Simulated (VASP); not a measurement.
# Te (I4/mmm) in VASP: single point with PBE

Aim: the single point of Te with PBE.

All numbers are computed with VASP 6.6.1; they aren't measurements. Logs are shortened: lines on timing, memory, paths and dates and some standing lists are left out, and cuts for length are marked.

**1. The cell of the first run**

The structure is tetragonal, space group I4/mmm (No. 139). The conventional cell has a = 3.489 Å, b = 3.489 Å, c = 4.641 Å, α = 90.00°, β = 90.00°, γ = 90.00°. Te (site symmetry 4/mmm) has 14 Te at 3.39 to 4.64 Å within 4.7 Å.

**2. Single point, PBE (z stretched by -4 % at fixed volume)**

INCAR reads:

```
SYSTEM = Te
PREC = Accurate ; ENCUT = 520
EDIFF = 1E-6 ; ISMEAR = -1
SIGMA = 0.05 ; LREAL = .False.
LASPH = .True. ; NELM = 100
ALGO = Normal ; ISIF = 2
LWAVE = .False. ; LCHARG = .True.
GGA = PE ; LELF = .True.
LVHAR = .True. ; NBANDS = 9
```

KPOINTS reads:

```
Automatic mesh
0
Gamma
  14 14 14
  0 0 0
```

POSCAR reads:

```
Te
1.0
    0.0000000000      2.4669224210      2.3203972479
    2.4669224210      0.0000000000      2.3203972479
    2.4669224210      2.4669224210      0.0000000000
Te
1
Direct
    0.0000000000      0.0000000000      0.0000000000
```

Potentials or basis: VASP PAW PBE potentials, release 64 (Te).

Launch:

```bash
$ cat potpaw_PBE.64/Te/POTCAR > POTCAR
$ mpirun -np 1 vasp_std > vasp.out
```

OUTCAR:

```text
SYSTEM = Te
   PREC = Accurate
   ENCUT = 520
   EDIFF = 1E-6
   ISMEAR = -1
   LREAL = .False.
   LASPH = .True.
   NELM = 100
   ISIF = 2
   GGA = PE

 ion  position               nearest neighbor table
   1  0.000  0.000  0.000-

  LATTYP: Found a body centered tetragonal cell.
 ALAT       =     3.4887551451
 C/A-ratio  =     1.3302150202

  Lattice vectors:

 A1 = (   0.0000000000,  -2.4669224210,  -2.3203972479)
 A2 = (   0.0000000000,   2.4669224210,  -2.3203972479)
 A3 = (   2.4669224210,   0.0000000000,   2.3203972479)

Analysis of symmetry for initial positions (statically):
=====================================================================
 Subroutine PRICEL returns:
 Original cell was already a primitive cell.

 Routine SETGRP: Setting up the symmetry group for a
 body centered tetragonal supercell.

 Subroutine GETGRP returns: Found 16 space group operations
 (whereof 16 operations were pure point group operations)
 out of a pool of 16 trial point group operations.

The static configuration has the point symmetry D_4h.

Analysis of symmetry for dynamics (positions and initial velocities):
=====================================================================
 Subroutine PRICEL returns:
 Original cell was already a primitive cell.

 Routine SETGRP: Setting up the symmetry group for a
 body centered tetragonal supercell.

 Subroutine GETGRP returns: Found 16 space group operations
 (whereof 16 operations were pure point group operations)
 out of a pool of 16 trial point group operations.

The dynamic configuration has the point symmetry D_4h.

 Subroutine INISYM returns: Found 16 space group operations
 (whereof 16 operations are pure point group operations),
 and found     1 'primitive' translations

----------------------------------------------------------------------------------------

                                     Primitive cell

  volume of cell :      28.2425

  direct lattice vectors                    reciprocal lattice vectors
     0.000000000  2.466922421  2.320397248    -0.202681688  0.202681688  0.215480345
     2.466922421  0.000000000  2.320397248     0.202681688 -0.202681688  0.215480345
     2.466922421  2.466922421  0.000000000     0.202681688  0.202681688 -0.215480345

  length of vectors
     3.386731406  3.386731406  3.488755145     0.358596587  0.358596587  0.358596587

  position of ions in fractional coordinates (direct lattice)
     0.000000000  0.000000000  0.000000000

  ion indices of the primitive-cell ions
   primitive index   ion index
                 1           1

----------------------------------------------------------------------------------------

 KPOINTS: Automatic mesh

Automatic generation of k-mesh.
 Grid dimensions read from file:
 generate k-points for:   14   14   14

 Generating k-lattice:

  Cartesian coordinates                     Fractional coordinates (reciprocal lattice)
    -0.014477263  0.014477263  0.015391453     0.071428571  0.000000000  0.000000000
     0.014477263 -0.014477263  0.015391453     0.000000000  0.071428571  0.000000000
     0.014477263  0.014477263 -0.015391453     0.000000000  0.000000000  0.071428571

  Length of vectors
     0.025614042  0.025614042  0.025614042

  Shift w.r.t. Gamma in fractional coordinates (k-lattice)
     0.000000000  0.000000000  0.000000000

 Subroutine IBZKPT returns following result:
 ===========================================

 Found    244 irreducible k-points:

 Following reciprocal coordinates:
            Coordinates               Weight
  0.000000  0.000000  0.000000      1.000000
  0.071429  0.000000  0.000000      8.000000
  0.142857  0.000000  0.000000      8.000000
  0.214286  0.000000  0.000000      8.000000
  0.285714  0.000000  0.000000      8.000000
  0.357143 -0.000000  0.000000      8.000000
[... 16 lines left out ...]
  0.214286  0.142857  0.000000      8.000000
  0.285714  0.142857  0.000000      8.000000
 [... further k-points ...]
   k-points           NKPTS =    244   k-points in BZ     NKDIM =    244   number of bands    NBANDS=      9
   number of dos      NEDOS =    301   number of ions     NIONS =      1
   total plane-waves  NPLWV =  21952
   dimension x,y,z NGX =    28 NGY =   28 NGZ =   28
   dimension x,y,z NGXF=    56 NGYF=   56 NGZF=   56
   ions per type =               1
   NGX,Y,Z   is equivalent  to a cutoff of  13.74, 13.74, 13.34 a.u.
   NGXF,Y,Z  is equivalent  to a cutoff of  27.49, 27.49, 26.69 a.u.
 SYSTEM =  Te
   PREC   = accura    normal or accurate (medium, high low for compatibility)
   ISTART =      0    job   : 0-new  1-cont  2-samecut
   ICHARG =      2    charge: 1-file 2-atom 10-const
   ISPIN  =      1    spin polarized calculation?
   LNONCOLLINEAR =      F non collinear calculations
   LSORBIT =      F    spin-orbit coupling
   LASPH  =      T    aspherical Exc in radial PAW
   ENCUT  =  520.0 eV  38.22 Ry    6.18 a.u.   6.30  6.30  6.49*2*pi/ulx,y,z
   NELM   =    100;   NELMIN=  2; NELMDL= -5     # of ELM steps
   EDIFF  = 0.1E-05   stopping-criterion for ELM
   LREAL  =      F    real-space projection
[... 7 lines left out ...]
   TEBEG  =    0.0;   TEEND  =   0.0 temperature during run
   PSTRESS=    0.0 pullay stress
   NELECT =       6.0000    total number of electrons
   NUPDOWN=      -1.0000    fix difference up-down
   EMIN   =  10.00;   EMAX   =-10.00  energy-range for DOS
   EFERMI =   0.00;   METHOD = LEGACY
   ISMEAR =    -1;   SIGMA  =   0.05  broadening in eV -4-tet -1-fermi 0-gaus
   EFERMI_NEDOS =   21; number of points for ismear=-14 and -15
   IALGO  =     38    algorithm
   IMIX   =      4    mixing-type and parameters
     AMIX     =   0.40;   BMIX     =  1.00
     AMIX_MAG =   1.60;   BMIX_MAG =  1.00
  volume/ion in A,a.u.               =      28.24       190.59
  Fermi-wavevector in a.u.,A,eV,Ry     =   0.976842  1.845963 12.982944  0.954219
  Thomas-Fermi vector in A             =   2.107492
   LORBIT       =      0    0 simple, 1 ext, 2 COOP (PROOUT), +10 PAW based schemes
   GGA     = PE    functional components
   LHFCALC =     F    Hartree Fock is set to
   AEXX    =    0.0000 exact exchange contribution
   IVDW    =     0    specifies the selected vdW correction
   LEPSILON=     F    determine dielectric tensor
   LRPA    =     F    only Hartree local field effects (RPA)
 non-spin polarized calculation
  energy-cutoff  :      520.00
  volume of cell :       28.24
 maximum number of plane-waves:       777
 NGX is ok and might be reduce to    28
   NGX = 13   NGY = 13   NGZ = 13

 number of electron       6.0000000 magnetization

 Free energy of the ion-electron system (eV)
  ---------------------------------------------------
  ext. energy  EPLUGINS =         0.00000000
  ---------------------------------------------------
  free energy    TOTEN  =        -2.73413878 eV

  energy without entropy =       -2.72542162  energy(sigma->0) =       -2.72978020

 E-fermi :   7.9128     XC(G=0): -10.1236

 val. band max:        7.8992491162   @ k =   0.2143   0.0000   0.1429
 cond. band min:       7.9191980651   @ k =   0.5000   0.0714   0.1429
 fundamental gap:      0.0199489489
 Fermi energy:         7.9128321408

 k-point     1 :       0.0000    0.0000    0.0000
  band No.  band energies     occupation
      1      -5.9870      2.00000
      2      10.9300      0.00000
      3      10.9470      0.00000
      4      10.9470      0.00000
      5      17.2853      0.00000
      6      17.2853      0.00000
      7      17.6900      0.00000
      8      17.7709      0.00000
      9      18.4999      0.00000

 k-point     2 :       0.0714    0.0000    0.0000
  band No.  band energies     occupation
      1      -5.8985      2.00000
      2      10.2156      0.00000
      3      10.8287      0.00000
      4      10.8730      0.00000
      5      16.7643      0.00000
      6      17.4562      0.00000
      7      17.7634      0.00000
      8      18.1880      0.00000
      9      19.6409      0.00000

 k-point     3 :       0.1429    0.0000    0.0000
  band No.  band energies     occupation
      1      -5.6357      2.00000
      2       8.6114      0.00000
      3      10.5281      0.00000
      4      10.7081      0.00000
      5      16.0563      0.00000
      6      17.7351      0.00000
      7      18.1300      0.00000
      8      19.3000      0.00000
      9      19.8385      0.00000

 k-point     4 :       0.2143    0.0000    0.0000
  band No.  band energies     occupation
      1      -5.2085      2.00000
      2       6.7836      2.00000
      3      10.1530      0.00000
      4      10.4968      0.00000
      5      15.5257      0.00000
      6      17.5284      0.00000
      7      18.2703      0.00000
      8      19.7544      0.00000
      9      20.1876      0.00000

 k-point     5 :       0.2857    0.0000    0.0000
  band No.  band energies     occupation
      1      -4.6401      2.00000
      2       5.0176      2.00000
      3       9.7933      0.00000
      4      10.2911      0.00000
      5      15.1529      0.00000
      6      17.0139      0.00000
      7      17.8987      0.00000
      8      19.3963      0.00000
      9      21.0393      0.00000

 k-point     6 :       0.3571   -0.0000    0.0000
  band No.  band energies     occupation
      1      -3.9859      2.00000
      2       3.4684      2.00000
      3       9.5056      0.00000
      4      10.1260      0.00000
      5      14.9081      0.00000
      6      16.5626      0.00000
      7      17.5377      0.00000
      8      18.7091      0.00000
      9      22.1938      0.00000
[... 169 lines left out ...]
 k-point    21 :      -0.0714    0.0714    0.0000
  band No.  band energies     occupation
      1      -5.7617      2.00000
      2       9.6113      0.00000
      3      10.2188      0.00000
      4      10.8672      0.00000
      5      16.5148      0.00000
      6      17.4800      0.00000
      7      17.8455      0.00000
      8      18.8792      0.00000
      9      19.4366      0.00000

 k-point    22 :       0.1429    0.1429    0.0000
  band No.  band energies     occupation
      1      -5.4783      2.00000
      2       9.1679      0.00000
      3       9.6732      0.00000
      4       9.6732      0.00000
      5      15.1196      0.00000
      6      18.0926      0.00000
      7      19.0051      0.00000
      8      19.0051      0.00000
      9      20.7651      0.00000

 k-point    23 :       0.2143    0.1429    0.0000
  band No.  band energies     occupation
      1      -5.1434      2.00000
      2       7.7872      1.85003
      3       9.2112      0.00000
      4       9.5762      0.00000
      5      14.8068      0.00000
      6      17.1295      0.00000
      7      19.1765      0.00000
      8      19.4010      0.00000
      9      21.8145      0.00000

 k-point    24 :       0.2857    0.1429    0.0000
  band No.  band energies     occupation
      1      -4.6549      2.00000
      2       6.1123      2.00000
      3       8.8387      0.00000
      4       9.3768      0.00000
      5      14.8587      0.00000
      6      16.5795      0.00000
      7      18.9450      0.00000
      8      19.0475      0.00000
      9      21.9764      0.00000

 [... further k-points ...]

------------------------ aborting loop because EDIFF is reached ----------------------------------------

  FORCE on cell =-STRESS in cart. coord.  units (eV):
  Direction    XX          YY          ZZ          XY          YZ          ZX
  --------------------------------------------------------------------------------------
  -------------------------------------------------------------------------------------
  Total        0.0760973      0.0760973     -0.1588592      0.0000000     -0.0000000      0.0000000
  in kB        4.3169432      4.3169432     -9.0119697      0.0000000     -0.0000000      0.0000000
  external PRESSURE =      -0.1260278 kB  Pullay stress =       0.0000000 kB

 VOLUME and BASIS-vectors are now :
 -----------------------------------------------------------------------------
  energy-cutoff  :      520.00
  volume of cell :       28.24
      direct lattice vectors                 reciprocal lattice vectors
     0.000000000  2.466922421  2.320397248    -0.202681688  0.202681688  0.215480345
     2.466922421  0.000000000  2.320397248     0.202681688 -0.202681688  0.215480345
     2.466922421  2.466922421  0.000000000     0.202681688  0.202681688 -0.215480345

 POSITION                                       TOTAL-FORCE (eV/Angst)
 -----------------------------------------------------------------------------------
      0.00000      0.00000      0.00000        -0.000000     -0.000000      0.000000
 -----------------------------------------------------------------------------------
    total drift:                                0.000000      0.000000      0.000000

  FREE ENERGIE OF THE ION-ELECTRON SYSTEM (eV)
  ---------------------------------------------------
  free  energy   TOTEN  =        -2.7341387802 eV

  energy  without entropy=       -2.7254216172  energy(sigma->0) =       -2.72978020
```

Wall time 83 s (1 thread of Intel Xeon 8259CL, shared host); peak memory 0.2 GiB.

Results:

- Free energy: -2.7341 eV
- Pressure: 0.0 GPa
- Band gap on the k mesh: zero (bands 3 and 4 overlap by 5.33 eV)

Stress tensor (GPa, compression positive):
```
 0.43  0.00  0.00
 0.00  0.43  0.00
 0.00  0.00 -0.90
```

Caveat: spin-orbit coupling is left out, which moves the levels of the heavy elements.
